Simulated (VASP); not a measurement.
# TaN (Fm-3m) in VASP: notebook, part 2 of 2

VASP 6.6.1. The steps go on from the part before.

### 3 Relaxation of cell and atoms, r2SCAN+U

This run uses another cell than the first one, of 10.35 Å³/atom.

POSCAR reads:

```
TaN
1.0
    0.0000000000      2.1790013100      2.1790013100
    2.1790013100      0.0000000000      2.1790013100
    2.1790013100      2.1790013100      0.0000000000
Ta N
1 1
Direct
    0.5000000000      0.5000000000      0.5000000000
    0.0000000000      0.0000000000      0.0000000000
```

INCAR.step1 reads:

```
SYSTEM = TaN
ALGO = Normal
EDIFF = 1E-5
EDIFFG = -0.005
ENCUT = 770
GGA = PE
GGA_COMPAT = .FALSE.
IBRION = 2
ISIF = 3
ISMEAR = -1
LASPH = .TRUE.
LCHARG = .FALSE.
LDAU = .TRUE.
LDAUJ = 0 0
LDAUL = 2 -1
LDAUTYPE = 2
LDAUU = 6 0
LMAXMIX = 4
LREAL = .FALSE.
LWAVE = .TRUE.
NELM = 200
NELMIN = 4
NSW = 100
PREC = Accurate
SIGMA = 0.05
```

INCAR.step2 reads:

```
SYSTEM = TaN
ALGO = Normal
EDIFF = 1E-7
EDIFFG = -0.01
ENCUT = 770
GGA_COMPAT = .FALSE.
IBRION = 2
ISIF = 3
ISMEAR = -1
ISTART = 1
LASPH = .TRUE.
LCHARG = .FALSE.
LDAU = .TRUE.
LDAUJ = 0 0
LDAUL = 2 -1
LDAUPRINT = 1
LDAUTYPE = 2
LDAUU = 6 0
LMAXMIX = 4
LMIXTAU = .TRUE.
LREAL = .FALSE.
LWAVE = .FALSE.
METAGGA = R2SCAN
NELM = 200
NELMIN = 4
NSW = 60
PREC = Accurate
SIGMA = 0.05
```

KPOINTS reads:

```
k-points
0
G
  10 10 10
  0 0 0
```

Potentials or basis: VASP PAW PBE potentials, release 64 (Ta_sv_GW, N).

Command:

```
$ cat potpaw_PBE.64/Ta_sv_GW/POTCAR potpaw_PBE.64/N/POTCAR > POTCAR
$ cp INCAR.step1 INCAR
$ mpirun -np 1 vasp_std > vasp.out
$ cp INCAR.step2 INCAR
$ mpirun -np 1 vasp_std > vasp.out
```

Wall time 20 min (1 thread of Intel Xeon Platinum 8259CL at 2.50GHz (Skylake/Cascade Lake), shared host); peak memory 0.19 GiB.

The run converged. Its results:

| Quantity | Value |
| --- | --- |
| Free energy | -57.0223 eV |
| Relaxed volume | 11.19 Å³/atom |
| Relaxed cell | a = 3.163 Å, b = 3.163 Å, c = 3.163 Å, α = 60.00°, β = 60.00°, γ = 60.00° |
| Space group after relaxing (to 0.1 Å) | Fm-3m (No. 225) |
| Energy gained by relaxing | 74.8 meV/atom |
| Ionic steps | 16 |
| Pressure after relaxing | 0.1 GPa |
| Band gap on the k mesh | zero (bands 9 and 10 overlap by 3.82 eV) |

The path:
```tsv
step	energy change (eV)	largest force (eV/Å)	pressure (GPa)	volume (Å³)
1	0.0000	0.0000	30.36	20.69
2	0.5710	0.0000	-40.55	27.14
3	-0.1489	0.0000	-1.74	22.51
4	-0.1496	0.0000	-0.17	22.40
5	-0.1496	0.0000	0.34	22.36
6	-0.1496	0.0000	0.33	22.36
7	-0.1496	0.0000	0.31	22.37
8	-0.1496	0.0000	0.30	22.37
9	-0.1496	0.0000	0.29	22.37
10	-0.1496	0.0000	0.29	22.37
11	-0.1496	0.0000	0.29	22.37
12	-0.1496	0.0000	0.29	22.37
13	-0.1496	0.0000	0.28	22.37
14	-0.1496	0.0000	0.26	22.37
15	-0.1496	0.0000	0.22	22.37
16	-0.1496	0.0000	0.10	22.38
```

Final structure:
```yaml
crystal:
  lattice:
    - [0.00000, 2.23668, 2.23668]
    - [2.23668, 0.00000, 2.23668]
    - [2.23668, 2.23668, 0.00000]
  atoms:
    - { symbol: Ta, position: [0.50000, 0.50000, 0.50000] }
    - { symbol: N, position: [0.00000, 0.00000, 0.00000] }
```

Levels at points of the mesh, in eV from the Fermi level:
```csv
k point,band 6,band 7,band 8,band 9,band 10,band 11,band 12,band 13
"(0.00, 0.00, 0.00)",-4.43,-4.43,-4.43,-1.91,-1.91,-1.91,0.61,0.81
"(0.50, 0.00, 0.00)",-10.89,-7.61,-7.61,1.90,2.01,2.01,2.97,7.74
"(0.50, 0.50, 0.00)",-7.61,-5.36,-5.36,-5.34,2.83,3.57,3.57,4.47
```

Eigenvalues of the final occupation matrices:
```csv
site,spin,trace,eigenvalues
site 1 d,1,1.05,0.16 0.16 0.24 0.24 0.24
site 1 d,2,1.05,0.16 0.16 0.24 0.24 0.24
```

Caveat: the PAW data sets were made with another functional, which shifts forces and pressure a little; spin-orbit coupling is left out, which moves the levels of the heavy elements; U without spin polarisation on a metal has little footing. Zero-point motion and thermal expansion aren't in these numbers.

### 4 Relaxation of cell and atoms, r2SCAN+U

This run uses another cell than the first one, of 10.35 Å³/atom.

POSCAR is that of step 3.

INCAR.step1 reads:

```
SYSTEM = TaN
  PREC = Accurate
  ENCUT = 770
  ISMEAR = -1
  SIGMA = 0.05
  LREAL = .False.
  LASPH = .True.
  NELM = 200
  LMAXMIX = 4
  LDAU = .True.
  LDAUTYPE = 2
  LDAUL = 2 -1
  LDAUU = 5 0
  LDAUJ = 0 0
  GGA = PE
  ALGO = Normal
  EDIFF = 1E-5
  LWAVE = .True.
  LCHARG = .False.
  GGA_COMPAT = .False.
  IBRION = 2
  ISIF = 3
  EDIFFG = -0.005
  NELMIN = 4
  NSW = 100
```

INCAR.step2 reads:

```
SYSTEM = TaN
  PREC = Accurate
  ENCUT = 770
  EDIFF = 1E-7
  ISMEAR = -1
  SIGMA = 0.05
  LREAL = .False.
  LASPH = .True.
  NELM = 200
  ALGO = Normal
  ISIF = 3
  LWAVE = .False.
  LCHARG = .False.
  LMAXMIX = 4
  LDAU = .True.
  LDAUTYPE = 2
  LDAUL = 2 -1
  LDAUU = 5 0
  LDAUJ = 0 0
  LDAUPRINT = 1
  METAGGA = R2SCAN
  LMIXTAU = .True.
  IBRION = 2
  NSW = 60
  EDIFFG = -0.01
  ISTART = 1
  GGA_COMPAT = .False.
  NELMIN = 4
```

KPOINTS reads:

```
regular mesh
0
Gamma
  10 10 10
  0 0 0
```

Command:

```
$ cat potpaw_PBE.64/Ta_sv_GW/POTCAR potpaw_PBE.64/N/POTCAR > POTCAR
$ cp INCAR.step1 INCAR
$ mpirun -np 1 vasp_std > vasp.out
$ cp INCAR.step2 INCAR
$ mpirun -np 1 vasp_std > vasp.out
```

Run time: 6.5 min. Hardware: 1 thread of AMD EPYC 9R45 (Zen 5), shared host; peak memory 0.17 GiB.

Results (log left out):

```yaml
Free_energy: -57.8508 eV
Relaxed_volume: 11.10 Å³/atom
Relaxed_cell: a = 3.154 Å, b = 3.154 Å, c = 3.154 Å, α = 60.00°, β = 60.00°, γ = 60.00°
Space_group_after_relaxing_to_0.1_Å: Fm-3m (No. 225)
Energy_gained_by_relaxing: 58.4 meV/atom
Ionic_steps: 4
Pressure_after_relaxing: -0.1 GPa
Band_gap_on_the_k_mesh: zero (bands 9 and 10 overlap by 3.88 eV)
```

The path:
```csv
step,energy change (eV),largest force (eV/Å),pressure (GPa),volume (Å³)
1,0.0000,0.0000,26.72,20.69
2,0.4619,0.0000,-38.50,26.30
3,-0.1164,0.0000,-1.41,22.28
4,-0.1168,0.0000,-0.13,22.19
```

Final structure:
```
Ta N
1.0
     0.00000    2.23043    2.23043
     2.23043    0.00000    2.23043
     2.23043    2.23043    0.00000
Ta N
1 1
Direct
  0.50000 0.50000 0.50000
  0.00000 0.00000 0.00000
```

Levels at points of the mesh, in eV from the Fermi level:
```
           k point  band 7  band 8  band 9  band 10  band 11  band 12
(0.00, 0.00, 0.00)   -4.38   -4.38   -1.96    -1.96    -1.96     0.68
(0.50, 0.00, 0.00)   -7.67   -7.67    1.92     1.99     1.99     3.15
(0.50, 0.50, 0.00)   -5.38   -5.30   -5.30     2.72     3.55     3.55
```

Eigenvalues of the final occupation matrices:
| site | spin | trace | eigenvalues |
| --- | --- | --- | --- |
| site 1 d | 1 | 1.08 | 0.17 0.17 0.25 0.25 0.25 |
| site 1 d | 2 | 1.08 | 0.17 0.17 0.25 0.25 0.25 |

Caveat: the PAW data sets were made with another functional, which shifts forces and pressure a little; spin-orbit coupling is left out, which moves the levels of the heavy elements; U without spin polarisation on a metal has little footing.

### 5 Relaxation of cell and atoms, r2SCAN+U

This run uses another cell than the first one, of 10.35 Å³/atom.

POSCAR is that of step 4.

INCAR.step1 reads:

```
SYSTEM = TaN
PREC = Accurate
ENCUT = 770
ISMEAR = -1
SIGMA = 0.05
LREAL = .FALSE.
LASPH = .TRUE.
NELM = 200
LMAXMIX = 4
LDAU = .TRUE.
LDAUTYPE = 2
LDAUL = 2 -1
LDAUU = 4 0
LDAUJ = 0 0
GGA = PE
ALGO = Normal
EDIFF = 1E-5
LWAVE = .TRUE.
LCHARG = .FALSE.
GGA_COMPAT = .FALSE.
IBRION = 2
ISIF = 3
EDIFFG = -0.005
NELMIN = 4
NSW = 100
```

INCAR.step2 reads:

```
SYSTEM = TaN
PREC = Accurate
ENCUT = 770
EDIFF = 1E-7
ISMEAR = -1
SIGMA = 0.05
LREAL = .FALSE.
LASPH = .TRUE.
NELM = 200
ALGO = Normal
ISIF = 3
LWAVE = .FALSE.
LCHARG = .FALSE.
LMAXMIX = 4
LDAU = .TRUE.
LDAUTYPE = 2
LDAUL = 2 -1
LDAUU = 4 0
LDAUJ = 0 0
LDAUPRINT = 1
METAGGA = R2SCAN
LMIXTAU = .TRUE.
IBRION = 2
NSW = 60
EDIFFG = -0.01
ISTART = 1
GGA_COMPAT = .FALSE.
NELMIN = 4
```

KPOINTS reads:

```
Automatic mesh
0
G
  10 10 10
  0 0 0
```

Command:

```
$ cat potpaw_PBE.64/Ta_sv_GW/POTCAR potpaw_PBE.64/N/POTCAR > POTCAR
$ cp INCAR.step1 INCAR
$ mpirun -np 1 vasp_std > vasp.out
$ cp INCAR.step2 INCAR
$ mpirun -np 1 vasp_std > vasp.out
```

Wall time 7 min (1 thread of Intel Xeon Platinum 8488C (Sapphire Rapids), shared host); peak memory 0.19 GiB.

It converged, with:

```yaml
Free_energy: -58.6949 eV
Relaxed_volume: 11.00 Å³/atom
Relaxed_cell: a = 3.145 Å, b = 3.145 Å, c = 3.145 Å, α = 60.00°, β = 60.00°, γ = 60.00°
Space_group_after_relaxing_to_0.1_Å: Fm-3m (No. 225)
Energy_gained_by_relaxing: 44.2 meV/atom
Ionic_steps: 4
Pressure_after_relaxing: -0.1 GPa
Band_gap_on_the_k_mesh: zero (bands 9 and 10 overlap by 3.95 eV)
```

The path:
```tsv
step	energy change (eV)	largest force (eV/Å)	pressure (GPa)	volume (Å³)
1	0.0000	0.0000	23.17	20.69
2	0.3619	0.0000	-35.78	25.50
3	-0.0882	0.0000	-1.09	22.06
4	-0.0884	0.0000	-0.09	21.99
```

Final structure:
```yaml
crystal:
  lattice:
    - [0.00000, 2.22366, 2.22366]
    - [2.22366, 0.00000, 2.22366]
    - [2.22366, 2.22366, 0.00000]
  atoms:
    - { symbol: Ta, position: [0.50000, 0.50000, 0.50000] }
    - { symbol: N, position: [0.00000, 0.00000, 0.00000] }
```

Levels at points of the mesh, in eV from the Fermi level:
```
           k point  band 6  band 7  band 8  band 9  band 10  band 11  band 12  band 13
(0.00, 0.00, 0.00)   -4.34   -4.34   -4.34   -2.00    -2.00    -2.00     0.57     0.99
(0.50, 0.00, 0.00)  -10.87   -7.73   -7.73    1.95     1.97     1.97     3.33     7.74
(0.50, 0.50, 0.00)   -7.44   -5.43   -5.24   -5.24     2.61     3.55     3.55     4.58
```

Eigenvalues of the final occupation matrices:
| site | spin | trace | eigenvalues |
| --- | --- | --- | --- |
| site 1 d | 1 | 1.10 | 0.17 0.17 0.25 0.25 0.25 |
| site 1 d | 2 | 1.10 | 0.17 0.17 0.25 0.25 0.25 |

Caveat: the PAW data sets were made with another functional, which shifts forces and pressure a little; spin-orbit coupling is left out, which moves the levels of the heavy elements; U without spin polarisation on a metal has little footing.

### 6 The runs side by side

```tsv
task	U	cell	gap on the mesh (eV)	pressure (GPa)	relaxed volume (Å³/atom)
single point	Ta d U = 3.0 eV	a = 3.117 Å, angles 60.0°, 2 atoms	none	6.3	-
relaxation of cell and atoms	Ta d U = 6.0 eV	relaxed from a = 3.082 Å, angles 60.0°, 2 atoms	none	0.1	11.19
relaxation of cell and atoms	Ta d U = 5.0 eV	relaxed from a = 3.082 Å, angles 60.0°, 2 atoms	none	-0.1	11.10
relaxation of cell and atoms	Ta d U = 4.0 eV	relaxed from a = 3.082 Å, angles 60.0°, 2 atoms	none	-0.1	11.00
```

Alike in all rows: level r2SCAN+U; potentials or basis VASP PAW PBE potentials, release 64 (Ta_sv_GW, N); no spin polarisation; k mesh 10 × 10 × 10; cutoff (eV) 770; smearing fermi-dirac 0.05 eV.

Caveats: the PAW data sets were made with another functional, which shifts forces and pressure a little; spin-orbit coupling is left out, which moves the levels of the heavy elements; U without spin polarisation on a metal has little footing; the cell stands under pressure (at least some runs).

Total energies depend on the potentials used, so only differences within one code and one set of settings carry meaning.
